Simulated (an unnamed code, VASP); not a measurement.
## One calculation of CdGeAs2, two programs

INCAR

```
PREC     = Accurate       # precision mode
ENCUT    = 520            # plane-wave cutoff, eV
EDIFF    = 1E-7           # SCF threshold, eV
ISMEAR   = -1             # smearing method
SIGMA    = 0.02           # smearing width, eV
LREAL    = F              # projectors in reciprocal space
LASPH    = T              # aspherical terms in the spheres
NELM     = 80             # most SCF steps
ALGO     = Normal         # electronic algorithm
ISIF     = 2              # what is computed and relaxed
LWAVE    = F              # write WAVECAR
LCHARG   = F              # write CHGCAR
GGA      = CA             # functional
NBANDS   = 46             # bands
```

The input KPOINTS:

```
Automatic mesh
0
Gamma
  6 6 6
```

Contents of POSCAR:

```
CdGeAs2
1.0
   -2.9901045650      2.9901045650      5.6519089798
    2.9901045650     -2.9901045650      5.6519089798
    2.9901045650      2.9901045650     -5.6519089798
Cd Ge As
2 2 4
Direct
    0.2500000000      0.7500000000      0.5000000000
    0.5000000000      0.5000000000      0.0000000000
    0.0000000000      0.0000000000      0.0000000000
    0.7500000000      0.2500000000      0.5000000000
    0.8750000000      0.3463376714      0.9713376714
    0.6536623286      0.6250000000      0.5286623286
    0.3750000000      0.9036623286      0.0286623286
    0.0963376714      0.1250000000      0.4713376714
```

Input for the unnamed code:

```yaml
crystal:
  lattice:
    - [-2.990104565, 2.990104565, 5.6519089798]
    - [2.990104565, -2.990104565, 5.6519089798]
    - [2.990104565, 2.990104565, -5.6519089798]
  atoms:
    - { symbol: Cd, position: [0.25, 0.75, 0.5] }
    - { symbol: Cd, position: [0.5, 0.5, 0.0] }
    - { symbol: Ge, position: [0.0, 0.0, 0.0] }
    - { symbol: Ge, position: [0.75, 0.25, 0.5] }
    - { symbol: As, position: [0.875, 0.3463376714, 0.9713376714] }
    - { symbol: As, position: [0.6536623286, 0.625, 0.5286623286] }
    - { symbol: As, position: [0.375, 0.9036623286, 0.0286623286] }
    - { symbol: As, position: [0.0963376714, 0.125, 0.4713376714] }
kpoints:
  mp_grid: { grid: [6, 6, 6] }
  band_path:
    path:
      - [0.0, 0.0, 0.0]
      - [0.0, 0.0, 0.5]
      - [0.25, 0.25, 0.25]
      - [0.0, 0.5, 0.0]
      - [0.5, 0.5, -0.5]
      - [0.3199717027, 0.6800282973, -0.3199717027]
      - [-0.3199717027, 0.3199717027, 0.3199717027]
      - [-0.1399434054, 0.1399434054, 0.5]
      - [0.5, 0.5, -0.1399434054]
      - [-0.0319971703, 0.0319971703, 0.0319971703]
    npoints: 1
hamiltonian:
  xc: lda
scf:
  occupations: { method: fermi_dirac, width: 0.02 }
  n_extra_bands: 6
output:
  forces: true
  stress: true
  eigenvalues: true
  write_density: true
  write_potential: true
  elf: true
  volumetric_format: npy
```

Alike in both runs: task single point; functional LDA; k mesh 6 × 6 × 6; occupations fermi-dirac, width 0.02 eV; no spin polarisation.

|  | VASP | unnamed code |
| --- | --- | --- |
| version | VASP 6.6.1 | unnamed code |
| potentials or method | VASP PAW LDA potentials, release 64 (Cd, Ge_d, As) | plane waves, PAW |
| plane-wave cutoff (eV) | 520 | 420 |
| valence electrons in the cell | 72 | 128 |

VASP gave:

* pressure (GPa): -2.2
* traceless stress, the component that is largest in VASP (GPa): 0.23
* rms of the force components (eV/Å): 0.083

**Question.** What did the unnamed code give for the same quantities?

**Answer.** Pressure (GPa): -2.5; traceless stress, the component that is largest in VASP (GPa): 0.24; rms of the force components (eV/Å): 0.087.

LDA's correlation is that of Perdew and Zunger in VASP and of Perdew and Wang (1992) in the unnamed code. Atom by atom the forces differ by 0.004 eV/Å (rms over components). VASP's potentials hold 72 valence electrons a cell and the unnamed code's 128, so a difference there can come from the potentials and not from the codes.

Cost of the runs:

|  | unnamed code | VASP |
| --- | --- | --- |
| wall time | 22 s | not given |
| run on | 2 threads | 1 core |
| processor | AMD EPYC 7R13 (Zen 3) | Intel Xeon Platinum 8259CL (Skylake/Cascade Lake) |
| launch command | `dft run input.yaml --threads 2 --pin off --max-ram 29491MiB --backend cpu --events-out ev --progress --plain --runs-dir out` | `mpirun -np 1 vasp_std > vasp.out` |

Each run was timed once on a shared host, so it is rough. A time includes anything else that the run computed. The unnamed code was a development build. These times show the scale of the cost.
